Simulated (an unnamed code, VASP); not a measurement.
**TiAl3: VASP beside the unnamed code**

File INCAR:

```
PREC = Accurate
ENCUT = 520
EDIFF = 1E-6
ISMEAR = 0
SIGMA = 0.15
LREAL = Auto
LASPH = True
NELM = 60
ALGO = Fast
ISIF = 2
LWAVE = False
LCHARG = False
GGA = PS
NBANDS = 56
```

File KPOINTS:

```
regular mesh
0
Gamma
  12 12 3
```

Contents of POSCAR:

```
TiAl3
1.0
   -3.8155481469      0.0000000000      0.0000000000
    0.0000000000     -3.8155481469      0.0000000000
    0.0000000000      0.0000000000     17.1079872322
Ti Al
4 12
Direct
    1.0000000000      0.0000000000      0.0000000000
    0.5000000000      0.5000000000      0.7500000000
    0.0000000000      0.0000000000      0.5000000000
    0.5000000000      0.5000000000      0.2500000000
    0.0000000000      0.0000000000      0.2500000000
    0.5000000000      0.5000000000      0.0000000000
    0.0000000000      0.0000000000      0.7500000000
    0.5000000000      0.5000000000      0.5000000000
    0.5000000000      0.0000000000      0.3750000000
    0.0000000000      0.5000000000      0.1250000000
    0.5000000000      0.0000000000      0.8750000000
    0.0000000000      0.5000000000      0.6250000000
    0.0000000000      0.5000000000      0.3750000000
    0.5000000000      0.0000000000      0.1250000000
    0.0000000000      0.5000000000      0.8750000000
    0.5000000000      0.0000000000      0.6250000000
```

Input for the unnamed code:

```yaml
crystal:
  lattice:
    - [-3.8155481469, 0.0, 0.0]
    - [0.0, -3.8155481469, 0.0]
    - [0.0, 0.0, 17.1079872322]
  atoms:
    - { symbol: Ti, position: [1.0, 0.0, 0.0] }
    - { symbol: Ti, position: [0.5, 0.5, 0.75] }
    - { symbol: Ti, position: [0.0, 0.0, 0.5] }
    - { symbol: Ti, position: [0.5, 0.5, 0.25] }
    - { symbol: Al, position: [0.0, 0.0, 0.25] }
    - { symbol: Al, position: [0.5, 0.5, 0.0] }
    - { symbol: Al, position: [0.0, 0.0, 0.75] }
    - { symbol: Al, position: [0.5, 0.5, 0.5] }
    - { symbol: Al, position: [0.5, 0.0, 0.375] }
    - { symbol: Al, position: [0.0, 0.5, 0.125] }
    - { symbol: Al, position: [0.5, 0.0, 0.875] }
    - { symbol: Al, position: [0.0, 0.5, 0.625] }
    - { symbol: Al, position: [0.0, 0.5, 0.375] }
    - { symbol: Al, position: [0.5, 0.0, 0.125] }
    - { symbol: Al, position: [0.0, 0.5, 0.875] }
    - { symbol: Al, position: [0.5, 0.0, 0.625] }
basis:
  ecutwfc: 420
kpoints:
  mp_grid: { grid: [12, 12, 3] }
hamiltonian:
  xc: pbesol
scf:
  occupations: { method: gaussian, width: 0.15 }
output:
  forces: true
  stress: true
  eigenvalues: true
  write_density: true
  write_potential: true
  elf: true
  volumetric_format: npy
```

Alike in both runs: task single point; functional PBEsol; k mesh 12 × 12 × 3; occupations gaussian, width 0.15 eV; no spin polarisation.

|  | VASP | unnamed code |
| --- | --- | --- |
| version | VASP 6.6.1 | unnamed code |
| potentials or method | VASP PAW PBE potentials, release 64 (Ti_sv, Al) | scalar-relativistic, plane waves, PAW |
| plane-wave cutoff (eV) | 520 | 420 |
| valence electrons in the cell | 84 | 84 |

|  | VASP | unnamed code | unnamed code less VASP |
| --- | --- | --- | --- |
| gap on the k mesh at the Fermi level (eV) | none | none | - |
| pressure (GPa) | 0.2 | 0.0 | -0.19 |
| traceless stress, the component that is largest in VASP (GPa) | -0.15 | -0.09 | +0.055 |

VASP's potentials were made for PBE, not for PBEsol. A gap of «none» marks a metal or a gap that the smearing closes.

Cost of the runs:

|  | VASP | unnamed code |
| --- | --- | --- |
| wall time | not given | 14 s |
| run on | 1 core | 2 threads |
| processor | Intel Xeon Platinum 8488C (Sapphire Rapids) | AMD EPYC 9R45 (Zen 5) |
| launch command | `mpirun -np 1 vasp_std > vasp.out` | `dft run input.yaml --threads 2 --pin off --max-ram 5120MiB --backend cpu --events-out ev --progress --plain --runs-dir out` |

Each run was timed once on a shared host, so it is rough. A time includes anything else that the run computed. The unnamed code was a development build. These times show the scale of the cost.
